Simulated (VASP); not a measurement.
# CoPdO2 (R-3m) in VASP: single point with PBE

Aim: the single point of CoPdO2 with PBE.

All numbers are computed with VASP 6.6.1; they aren't measurements. Logs are shortened: lines on timing, memory, paths and dates and some standing lists are left out, and cuts for length are marked.

## (1) The cell of the first run

The structure is trigonal, space group R-3m (No. 166). The conventional cell has a = 2.779 Å, b = 2.779 Å, c = 19.329 Å, α = 90.00°, β = 90.00°, γ = 120.00°. Co (site symmetry -3m) has 6 O at 1.89 Å within 2.5 Å. Pd (site symmetry -3m) has 6 O at 2.74 Å and 6 Pd at 2.78 Å and 6 Co at 3.60 Å within 3.6 Å. Within 2.6 Å of O (site symmetry 3m) lie 3 Co at 1.89 Å and 3 O at 2.56 Å.

## (2) Single point, PBE, collinear spin, ferromagnetic start

The input, INCAR:

```
SYSTEM = CoPdO2
PREC = Accurate
ENCUT = 520
EDIFF = 1E-7
ISMEAR = 0
SIGMA = 0.2
LREAL = .False.
LASPH = .True.
NELM = 150
ALGO = Normal
ISIF = 2
LWAVE = .False.
LCHARG = .False.
ISPIN = 2
MAGMOM = 0.24 0.24 0 0 0 0 0 0
LORBIT = 11
LMAXMIX = 4
GGA = PE
NBANDS = 45
```

The input, KPOINTS:

```
Automatic mesh
0
Gamma
  8 4 8
  0 0 0
```

The input, POSCAR:

```
CoPdO2
1.0
    1.3894849538      2.4066585364      0.0000000000
   -4.1684548614      2.4066585364      0.0000000000
    0.0000000000     -1.6044390242      6.4428975082
Co Pd O
2 2 4
Direct
    0.5000000000      0.5000000000      0.0000000000
    0.0000000000      0.0000000000      0.0000000000
    0.7500000000      0.2500000000      0.5000000000
    0.2500000000      0.7500000000      0.5000000000
    0.0775578443      0.3591859481      0.1551156886
    0.5775578443      0.8591859481      0.1551156886
    0.4224421557      0.1408140519      0.8448843114
    0.9224421557      0.6408140519      0.8448843114
```

Potentials or basis: VASP PAW PBE potentials, release 64 (Co, Pd, O).

The run is started by

```bash
> cat potpaw_PBE.64/Co/POTCAR potpaw_PBE.64/Pd/POTCAR potpaw_PBE.64/O/POTCAR > POTCAR
> mpirun -np 1 vasp_std > vasp.out
```

OUTCAR:

```text
SYSTEM = CoPdO2
   PREC = Accurate
   ENCUT = 520
   EDIFF = 1E-7
   ISMEAR = 0
   LREAL = .False.
   LASPH = .True.
   NELM = 150
   ISIF = 2
   ISPIN = 2
   LORBIT = 11
   GGA = PE

 ion  position               nearest neighbor table
   1  0.500  0.500  0.000-   6 1.89   7 1.89   5 1.89   8 1.89   8 1.89   5 1.89   2 2.78   2 2.78
                             2 2.78   2 2.78
   2  0.000  0.000  0.000-   5 1.89   8 1.89   6 1.89   7 1.89   6 1.89   7 1.89   1 2.78   1 2.78
                             1 2.78   1 2.78
   3  0.750  0.250  0.500-   4 2.78   4 2.78   4 2.78   4 2.78
   4  0.250  0.750  0.500-   3 2.78   3 2.78   3 2.78   3 2.78
   5  0.078  0.359  0.155-   2 1.89   1 1.89   1 1.89
   6  0.578  0.859  0.155-   1 1.89   2 1.89   2 1.89
   7  0.422  0.141  0.845-   1 1.89   2 1.89   2 1.89
   8  0.922  0.641  0.845-   2 1.89   1 1.89   1 1.89

  LATTYP: Found a base centered monoclinic cell.
 ALAT       =    12.9852969849
 B/A-ratio  =     0.2140089604
 C/A-ratio  =     0.3706743926
 COS(beta)  =    -0.1235581309

  Lattice vectors:

 A1 = (   0.0000000000,  -1.6044390242,   6.4428975082)
 A2 = (   1.3894849538,   0.8022195122,   6.4428975082)
 A3 = (  -4.1684548614,   2.4066585364,   0.0000000000)

Analysis of symmetry for initial positions (statically):
=====================================================================
 Subroutine PRICEL returns following result:

  LATTYP: Found a trigonal (rhomboedric) cell.
 ALAT       =     6.6396651183
 COS(alpha) =     0.9124118525
[... 12 lines left out ...]
 Subroutine GETGRP returns: Found  4 space group operations
 (whereof  4 operations were pure point group operations)
 out of a pool of  4 trial point group operations.

The static configuration has the point symmetry C_2h.

Analysis of symmetry for dynamics (positions and initial velocities):
=====================================================================
 Subroutine PRICEL returns following result:

  LATTYP: Found a trigonal (rhomboedric) cell.
 ALAT       =     6.6396651183
 COS(alpha) =     0.9124118525
[... 12 lines left out ...]
 Subroutine GETGRP returns: Found  4 space group operations
 (whereof  4 operations were pure point group operations)
 out of a pool of  4 trial point group operations.

The dynamic configuration has the point symmetry C_2h.

Analysis of structural, dynamic, and magnetic symmetry:
=====================================================================
 Subroutine PRICEL returns following result:

  LATTYP: Found a trigonal (rhomboedric) cell.
 ALAT       =     6.6396651183
 COS(alpha) =     0.9124118525
[... 12 lines left out ...]
 Subroutine GETGRP returns: Found  4 space group operations
 (whereof  4 operations were pure point group operations)
 out of a pool of  4 trial point group operations.

The overall configuration has the point symmetry C_2h.

 Subroutine INISYM returns: Found  4 space group operations
 (whereof  4 operations are pure point group operations),
 and found     2 'primitive' translations

----------------------------------------------------------------------------------------

                                     Primitive cell

  volume of cell :      43.0903

  direct lattice vectors                    reciprocal lattice vectors
    -1.389484954  0.802219512  6.442897508    -0.359845566  0.207756935  0.051736557
     0.000000000 -1.604439024  6.442897508     0.000000000 -0.415513869  0.051736557
     1.389484954  0.802219512  6.442897508     0.359845566  0.207756935  0.051736557

  length of vectors
     6.639665118  6.639665118  6.639665118     0.418722398  0.418722398  0.418722398

  position of ions in fractional coordinates (direct lattice)
     0.000000000  1.000000000  0.000000000
     0.500000000  0.500000000  0.500000000
     0.718371896  0.718371896  0.718371896
     0.281628104  0.281628104  0.281628104

  ion indices of the primitive-cell ions
   primitive index   ion index
                 1           1
                 2           3
                 3           6
                 4           7

----------------------------------------------------------------------------------------

 KPOINTS: Automatic mesh

Automatic generation of k-mesh.
[... 53 lines left out ...]
   ions per type =               2   2   4
   NGX,Y,Z   is equivalent  to a cutoff of  14.36, 12.43, 12.52 a.u.
   NGXF,Y,Z  is equivalent  to a cutoff of  28.71, 24.87, 25.04 a.u.
 SYSTEM =  CoPdO2
   PREC   = accura    normal or accurate (medium, high low for compatibility)
   ISTART =      0    job   : 0-new  1-cont  2-samecut
   ICHARG =      2    charge: 1-file 2-atom 10-const
   ISPIN  =      2    spin polarized calculation?
   LNONCOLLINEAR =      F non collinear calculations
   LSORBIT =      F    spin-orbit coupling
   LASPH  =      T    aspherical Exc in radial PAW
   ENCUT  =  520.0 eV  38.22 Ry    6.18 a.u.   5.17  8.95 12.35*2*pi/ulx,y,z
   NELM   =    150;   NELMIN=  2; NELMDL= -5     # of ELM steps
   EDIFF  = 0.1E-06   stopping-criterion for ELM
   LREAL  =      F    real-space projection
   EDIFFG = 0.1E-05   stopping-criterion for IOM
   NSW    =      0    number of steps for IOM
   IBRION =     -1    ionic relax: 0-MD 1-quasi-New 2-CG
   NFREE  =      0    steps in history (QN), initial steepest desc. (CG)
   ISIF   =      2    stress and relaxation
   ISYM   =      2    0-nonsym 1-usesym 2-fastsym
   POTIM  = 0.5000    time-step for ionic-motion
   TEBEG  =    0.0;   TEEND  =   0.0 temperature during run
   PSTRESS=    0.0 pullay stress
   NELECT =      62.0000    total number of electrons
   NUPDOWN=      -1.0000    fix difference up-down
   EMIN   =  10.00;   EMAX   =-10.00  energy-range for DOS
   EFERMI =   0.00;   METHOD = LEGACY
   ISMEAR =     0;   SIGMA  =   0.20  broadening in eV -4-tet -1-fermi 0-gaus
   EFERMI_NEDOS =   21; number of points for ismear=-14 and -15
   IALGO  =     38    algorithm
   IMIX   =      4    mixing-type and parameters
     AMIX     =   0.40;   BMIX     =  1.00
     AMIX_MAG =   1.60;   BMIX_MAG =  1.00
  volume/ion in A,a.u.               =      10.77        72.70
  Fermi-wavevector in a.u.,A,eV,Ry     =   1.466906  2.772050 29.277187  2.151813
  Thomas-Fermi vector in A             =   2.582587
   LORBIT       =     11    0 simple, 1 ext, 2 COOP (PROOUT), +10 PAW based schemes
   GGA     = PE    functional components
   LHFCALC =     F    Hartree Fock is set to
   AEXX    =    0.0000 exact exchange contribution
   IVDW    =     0    specifies the selected vdW correction
   LEPSILON=     F    determine dielectric tensor
   LRPA    =     F    only Hartree local field effects (RPA)
 spin polarized calculation
 Gauss-broadening in eV      SIGMA  =   0.20
  energy-cutoff  :      520.00
  volume of cell :       86.18
 maximum number of plane-waves:      2344
 NGX is ok and might be reduce to    24
   NGX = 11   NGY = 17   NGZ = 25

 number of electron      61.9999985 magnetization       0.0028085

 Free energy of the ion-electron system (eV)
  ---------------------------------------------------
  ext. energy  EPLUGINS =         0.00000000
  ---------------------------------------------------
  free energy    TOTEN  =       -48.45388242 eV

  energy without entropy =      -48.26417145  energy(sigma->0) =      -48.35902694

 E-fermi :   6.6461     XC(G=0): -12.2359

 val. band max:        6.6392865426   @ k =   0.5000  -0.2500   0.1250
 cond. band min:       6.6485103693   @ k =   0.1250   0.5000   0.3750
 fundamental gap:      0.0092238267
 Fermi energy:         6.6460837095

 spin component 1

 k-point     1 :       0.0000    0.0000    0.0000
  band No.  band energies     occupation
      1     -13.4610      1.00000
      2     -11.7175      1.00000
      3     -11.6854      1.00000
      4     -11.6312      1.00000
      5      -0.4848      1.00000
      6      -0.3995      1.00000
[... 1093 lines left out ...]
     42      18.7542      0.00000
     43      18.8027      0.00000

 [... further k-points ...]

 spin component 2

 k-point     1 :       0.0000    0.0000    0.0000
  band No.  band energies     occupation
      1     -13.4609      1.00000
      2     -11.7173      1.00000
      3     -11.6852      1.00000
      4     -11.6311      1.00000
      5      -0.4846      1.00000
      6      -0.3992      1.00000
[... 1093 lines left out ...]
     42      18.7543      0.00000
     43      18.8028      0.00000

 [... further k-points ...]

 [bands above 43 left out]

------------------------ aborting loop because EDIFF is reached ----------------------------------------

  FORCE on cell =-STRESS in cart. coord.  units (eV):
  Direction    XX          YY          ZZ          XY          YZ          ZX
  --------------------------------------------------------------------------------------
  -------------------------------------------------------------------------------------
  Total        0.1422902      0.1547664     -0.1497957      0.0108047      0.0002525     -0.0004374
  in kB        2.6453070      2.8772507     -2.7848401      0.2008691      0.0046935     -0.0081324
  external PRESSURE =       0.9125725 kB  Pullay stress =       0.0000000 kB

 VOLUME and BASIS-vectors are now :
 -----------------------------------------------------------------------------
  energy-cutoff  :      520.00
  volume of cell :       86.18
      direct lattice vectors                 reciprocal lattice vectors
     1.389484954  2.406658536  0.000000000     0.179922783  0.311635402  0.077604835
    -4.168454861  2.406658536  0.000000000    -0.179922783  0.103878467  0.025868278
     0.000000000 -1.604439024  6.442897508     0.000000000  0.000000000  0.155209671

 POSITION                                       TOTAL-FORCE (eV/Angst)
 -----------------------------------------------------------------------------------
     -1.38948      2.40666      0.00000         0.000000     -0.000000     -0.000000
      0.00000      0.00000      0.00000         0.000000     -0.000000     -0.000000
      0.00000      1.60444      3.22145        -0.000000     -0.000000     -0.000000
     -2.77897      1.60444      3.22145         0.000000     -0.000000     -0.000000
     -1.38948      0.80222      0.99939        -0.002890      0.001668      0.075342
     -2.77897      3.20888      0.99939        -0.002890      0.001668      0.075342
     -0.00000      0.00000      5.44350         0.002890     -0.001668     -0.075342
     -1.38948      2.40666      5.44350         0.002890     -0.001668     -0.075342
 -----------------------------------------------------------------------------------
    total drift:                                0.000000      0.000000     -0.000000

  FREE ENERGIE OF THE ION-ELECTRON SYSTEM (eV)
  ---------------------------------------------------
  free  energy   TOTEN  =       -48.4538824154 eV

  energy  without entropy=      -48.2641714550  energy(sigma->0) =      -48.35902694

 total charge

# of ion       s       p       d       tot
------------------------------------------
    1        0.449   0.705   7.304   8.458
    2        0.449   0.705   7.304   8.458
    3        0.318   0.247   8.528   9.092
    4        0.318   0.247   8.528   9.092
    5        1.580   3.370   0.000   4.950
    6        1.580   3.370   0.000   4.950
    7        1.580   3.370   0.000   4.950
    8        1.580   3.370   0.000   4.950
--------------------------------------------------
tot          7.854  15.383  31.663  54.899

 magnetization (x)

# of ion       s       p       d       tot
------------------------------------------
    1        0.000   0.000   0.001   0.001
    2        0.000   0.000   0.001   0.001
    3       -0.000  -0.000   0.000   0.000
    4       -0.000  -0.000   0.000   0.000
    5        0.000   0.000   0.000   0.000
    6        0.000   0.000   0.000   0.000
    7        0.000   0.000   0.000   0.000
    8        0.000   0.000   0.000   0.000
--------------------------------------------------
tot          0.000   0.000   0.002   0.003
```

It took 23 min on 1 thread of Oxide Virtual Turin-like, shared host; peak memory 0.52 GiB.

What came out:

- Free energy: -48.4539 eV
- Pressure: 0.1 GPa
- Largest force: 0.075 eV/Å
- Band gap on the k mesh: zero (filled and empty bands overlap)
- Net moment: 0.00 μB per cell
- Valence electrons inside the program's atomic spheres: Co 8.46; Pd 9.09; O 4.95

Forces on the atoms (eV/Å):
```
Co   0.000  0.000  0.000
Co   0.000  0.000  0.000
Pd   0.000  0.000  0.000
Pd   0.000  0.000  0.000
O   -0.003  0.002  0.075
O   -0.003  0.002  0.075
O    0.003 -0.002 -0.075
O    0.003 -0.002 -0.075
```

Levels at points of the mesh, in eV from the Fermi level:
Spin up:
```
           k point  band 27  band 28  band 29  band 30  band 31  band 32  band 33  band 34  band 35  band 36
(0.00, 0.00, 0.00)    -0.54    -0.36    -0.25    -0.24    -0.13     0.48     1.04     1.69     2.24     2.39
(0.50, 0.00, 0.00)    -0.60    -0.60    -0.46    -0.46     0.09     0.09     1.70     1.70     1.94     1.94
(0.00, 0.50, 0.00)    -0.64    -0.64    -0.35    -0.35    -0.24    -0.24     0.79     0.79     2.16     2.16
(0.50, 0.50, 0.00)    -0.54    -0.36    -0.13    -0.09     0.47     0.48     1.69     2.15     2.24     2.33
(0.00, 0.00, 0.50)    -0.57    -0.18    -0.18    -0.18    -0.09     0.47     1.71     2.15     2.33     2.34
(0.00, 0.50, 0.50)    -0.50    -0.50    -0.39    -0.39    -0.07    -0.07     0.73     0.73     2.19     2.19
```
Spin down:
```csv
k point,band 29,band 30,band 31,band 32,band 33,band 34
"(0.00, 0.00, 0.00)",-0.24,-0.24,-0.13,0.48,1.04,1.69
"(0.50, 0.00, 0.00)",-0.46,-0.46,0.09,0.09,1.70,1.70
"(0.00, 0.50, 0.00)",-0.35,-0.35,-0.24,-0.24,0.79,0.79
"(0.50, 0.50, 0.00)",-0.12,-0.09,0.47,0.48,1.69,2.15
"(0.00, 0.00, 0.50)",-0.18,-0.18,-0.09,0.48,1.71,2.15
"(0.00, 0.50, 0.50)",-0.39,-0.39,-0.07,-0.07,0.73,0.73
```

Caveat: semilocal functionals often make such compounds metallic where correlation or magnetic order opens a gap, which also shifts bond lengths.
